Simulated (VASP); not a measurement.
A run of VASP 6.6.1 is set up as follows.

Contents of INCAR:

```
  PREC = Accurate
  ENCUT = 600
  EDIFF = 1E-7
  ISMEAR = 0
  SIGMA = 0.2
  LREAL = F
  LASPH = T
  NELM = 120
  ALGO = Normal
  ISIF = 3
  LWAVE = F
  LCHARG = F
  GGA = PE
  IBRION = 2
  NSW = 36
  EDIFFG = -0.08
  GGA_COMPAT = F
  NELMIN = 4
```

Contents of KPOINTS:

```
regular mesh
0
Gamma
  6 6 4
```

Contents of POSCAR:

```
BeSe2
1.0
    3.6066338400      0.0000000000      0.0000000000
   -1.8033169200      3.1234365200      0.0000000000
    0.0000000000      0.0000000000      5.4542107000
Be Se
1 2
Direct
    0.6666666700      0.3333333300      0.0000000000
    0.0000000000      0.0000000000      0.7168119300
    0.0000000000      0.0000000000      0.2831880700
```

Potentials or basis: VASP PAW PBE potentials, release 64 (Be, Se).

Launch:

```bash
$ cat potpaw_PBE.64/Be/POTCAR potpaw_PBE.64/Se/POTCAR > POTCAR
$ mpirun -np 1 vasp_std > vasp.out
```

What does it give for the relaxed cell?

a = 3.554 Å, b = 3.554 Å, c = 5.331 Å, α = 90.00°, β = 90.00°, γ = 120.00°.

What does it give for the band gap on the k mesh?

Zero (bands 7 and 8 overlap by 2.37 eV).

What does it give for the relaxed volume?

19.44 Å³/atom.

Forces on the atoms (eV/Å):
```
Be   0.000  0.000  0.000
Se   0.000  0.000 -0.018
Se   0.000  0.000  0.018
```

The PBE cell relaxation behind this (3 atoms in its input) took 86 s of wall time on one MPI rank of Intel Xeon 8481C. The host was shared, so the time is rough.
